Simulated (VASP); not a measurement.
A run of VASP 6.6.1 is set up as follows.

The input INCAR:

```
PREC = Accurate ; ENCUT = 520
EDIFF = 1E-8 ; ISMEAR = 0
SIGMA = 0.1 ; LREAL = False
LASPH = True ; NELM = 100
ALGO = Normal ; ISIF = 2
LWAVE = False ; LCHARG = False
GGA = PS ; NBANDS = 16
IBRION = 8 ; NSW = 1
```

KPOINTS

```
Automatic mesh
0
Gamma
  18 18 18
```

POSCAR

```
WC
1.0
    2.8986712123      0.0000000000      0.0000000000
   -1.4493356061      2.5103229070      0.0000000000
    0.0000000000      0.0000000000      2.8274020971
W C
1 1
Direct
    0.0000000000      0.0000000000      0.0000000000
    0.3333333333      0.6666666667      0.5000000000
```

Potentials or basis: VASP PAW PBE potentials, release 64 (W_sv, C).

Run with:

```bash
$ cat potpaw_PBE.64/W_sv/POTCAR potpaw_PBE.64/C/POTCAR > POTCAR
$ mpirun -np 1 vasp_std > vasp.out
```

What does it give for the highest phonon frequency at Γ?

620 cm⁻¹.

Phonon frequencies in cm⁻¹ (negative: imaginary):
| q point | frequencies |
| --- | --- |
| (0.000, 0.000, 0.000) | 0 0 0 596 620 620 |

Caveat: the cell stands under pressure or tension, which shifts response properties.

Time and hardware: the PBEsol phonon run behind this took 19 min (wall time) on one MPI rank of Intel Xeon Platinum 8488C (Sapphire Rapids). The host was shared, so the time is rough.
